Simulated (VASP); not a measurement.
Input of a VASP 6.6.1 run:

Contents of INCAR:

```
PREC = Accurate ; ENCUT = 400
EDIFF = 1E-6 ; ISMEAR = 0
SIGMA = 0.04 ; LREAL = F
LASPH = T ; NELM = 120
ALGO = Normal ; ISIF = 2
LWAVE = F ; LCHARG = F
LDIPOL = T ; IDIPOL = 3
DIPOL = 0.5 0.5 0.354 ; GGA = PS
NBANDS = 20 ; GGA_COMPAT = F
NELMDL = -8
```

File KPOINTS:

```
Automatic mesh
0
Gamma
  12 12 1
```

The input POSCAR:

```
WSe2
1.0
    3.2744016759      0.0000000000      0.0000000000
   -1.6372008380      2.8357150335      0.0000000000
    0.0000000000      0.0000000000     26.5600000000
Se W
2 1
Direct
    0.6666666667      0.3333333333      0.2909619629
    0.6666666667      0.3333333333      0.4167958281
    0.3333333333      0.6666666667      0.3538839365
```

Potentials or basis: VASP PAW PBE potentials, release 64 (Se, W_sv).

Run with:

```sh
$ cat potpaw_PBE.64/Se/POTCAR potpaw_PBE.64/W_sv/POTCAR > POTCAR
$ mpirun -np 1 vasp_std > vasp.out
```

Task: Estimate the largest force.

Result: 0.064 eV/Å.

Task: Estimate the band gap on the k mesh.

Result: 1.67 eV.

Forces in eV/Å, atoms in the order of the input:
```
Se   0.000  0.000 -0.060
Se   0.000  0.000  0.064
W    0.000  0.000 -0.004
```

Caveat: the PAW data sets were made with another functional, which shifts forces and pressure a little; spin-orbit coupling is left out, which moves the levels of the heavy elements.

The PBEsol single point behind this (3 atoms in its input) took 2.4 min on one MPI rank of Intel Xeon 8481C. The host was shared with other jobs, which can slow a run.
